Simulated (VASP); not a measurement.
# AlOs: single point with LDA

The system is AlOs, a slab with vacuum.

```xyz
2
Lattice="2.9979 0.0000 0.0000 0.0000 2.9979 0.0000 0.0000 0.0000 15.4990" Properties=species:S:1:pos:R:3 pbc="T T T"
Al    0.0000    0.0000    7.0000
Os    1.4990    1.4990    8.4990
```

```yaml
Program: VASP 6.6.1
Task: single point
Functional: LDA
Potentials_or_basis: VASP PAW LDA potentials, release 64 (Al, Os)
Cutoff: 520 eV
k_mesh: 6 × 6 × 1
Occupations: methfessel-paxton, width 0.15 eV
Spin: no spin polarisation
Dipole_correction: yes
Further_INCAR_settings: ALGO = Normal; EDIFF = 1e-06; NBANDS = 12; NELMDL = -8
```

The largest force is 2.294 eV/Å and the band gap on the k mesh is zero (an odd number of electrons rules out a gap without spin polarisation).

Forces in eV/Å, atoms in the order of the input:
```
Al   0.000  0.000  2.294
Os   0.000  0.000 -2.294
```

Levels at points of the mesh, in eV from the Fermi level:
```
           k point  band 3  band 4  band 5  band 6  band 7  band 8
(0.00, 0.00, 0.00)   -3.07   -0.65   -0.14   -0.14    1.09    1.10
(0.50, 0.00, 0.00)   -2.00   -0.72   -0.65    0.27    0.79    1.39
(0.50, 0.50, 0.00)   -3.05   -0.81    1.83    1.94    1.94    2.47
```

It took 27 s on 1 thread of Intel Xeon 8481C, on a shared host, peak memory 0.2 GiB.

Caveat: spin-orbit coupling is left out, which moves the levels of the heavy elements.
